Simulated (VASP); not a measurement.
A run of VASP 6.6.1 is set up as follows.

File INCAR:

```
PREC = Accurate
ENCUT = 400
EDIFF = 1E-6
ISMEAR = 0
SIGMA = 0.05
LREAL = False
LASPH = True
NELM = 200
ALGO = Normal
ISIF = 2
LWAVE = False
LCHARG = False
ISPIN = 2
MAGMOM = 0 0 1
LORBIT = 11
LDIPOL = True
IDIPOL = 3
DIPOL = 0.5 0.5 0.239
GGA = PE
IVDW = 12
NBANDS = 16
GGA_COMPAT = False
NELMDL = -8
```

KPOINTS

```
regular mesh
0
Gamma
  9 9 1
```

The input POSCAR:

```
AlPH
1.0
    3.9263056458      0.0000000000      0.0000000000
   -1.9631528229      3.4002804323      0.0000000000
    0.0000000000      0.0000000000     17.0087508995
Al P H
1 1 1
Direct
    0.3333333333      0.6666666667      0.2356875542
    0.6666666667      0.3333333333      0.2351730602
    1.0000000000      0.0000000000      0.2468582746
```

Potentials or basis: VASP PAW PBE potentials, release 64 (Al, P, H).

Run with:

```sh
$ cat potpaw_PBE.64/Al/POTCAR potpaw_PBE.64/P/POTCAR potpaw_PBE.64/H/POTCAR > POTCAR
$ mpirun -np 1 vasp_std > vasp.out
```

(1) What does it give for the net moment?

(2) What does it give for the dispersion energy per atom?

(3) Estimate the largest force.

## Answers

(1) 0.51 μB per cell.

(2) -0.113 eV.

(3) 0.037 eV/Å.

Caveat: a moment this small can come from the mesh or the smearing.

Cost: the PBE+D3(BJ) single point behind this (3 atoms in its input) took 1.7 min of wall time on one MPI rank of Intel Xeon (Emerald Rapids). The host was shared with other jobs, which can slow a run.
